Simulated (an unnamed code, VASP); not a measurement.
## SnBrF: VASP beside the unnamed code

```
CELL_PARAMETERS angstrom
4.06142 0.00000 0.00000
-2.03071 3.51729 0.00000
0.00000 0.00000 29.08264
ATOMIC_POSITIONS crystal
Sn 0.00000 0.00000 0.32314
F 0.33333 0.66667 0.34471
Br 0.66667 0.33333 0.26054
```

Alike in both runs: task single point; functional HSE06; k mesh 6 × 6 × 1; no spin polarisation.

```csv
,VASP,unnamed code
version,VASP 6.6.1,unnamed code
potentials or method,"VASP PAW PBE potentials, release 64 (Sn_d, F, Br)","plane waves, PAW"
plane-wave cutoff (eV),520,420
occupations,"gaussian, width 0.01 eV",fixed
valence electrons in the cell,28,28
```

The unnamed code gave:

```
gap on the k mesh at the Fermi level (eV) : 3.63
rms of the force components (eV/Å)        : 0.047
```

Task: Estimate VASP's values.

Result: gap on the k mesh at the Fermi level (eV): 3.61; rms of the force components (eV/Å): 0.048.

Atom by atom the forces differ by 0.005 eV/Å (rms over components). The unnamed code's warnings: stress exchange threshold loose, stress scf threshold loose.

Run times:

|  | VASP | unnamed code |
| --- | --- | --- |
| wall time | not given | 8.0 min |
| run on | 1 core | 4 threads |
| processor | Intel Xeon 8259CL | Intel Xeon at 2.5 GHz (Skylake/Cascade Lake) |
| launch command | `mpirun -np 1 vasp_std > vasp.out` | `dft run input.yaml --threads 4 --pin off --max-ram 5529MiB --backend cpu --events-out ev --progress --plain --runs-dir out` |

Each time is that of a single run on a host shared with other jobs, which can slow it. A time includes anything else that the run computed. The unnamed code was a development build.
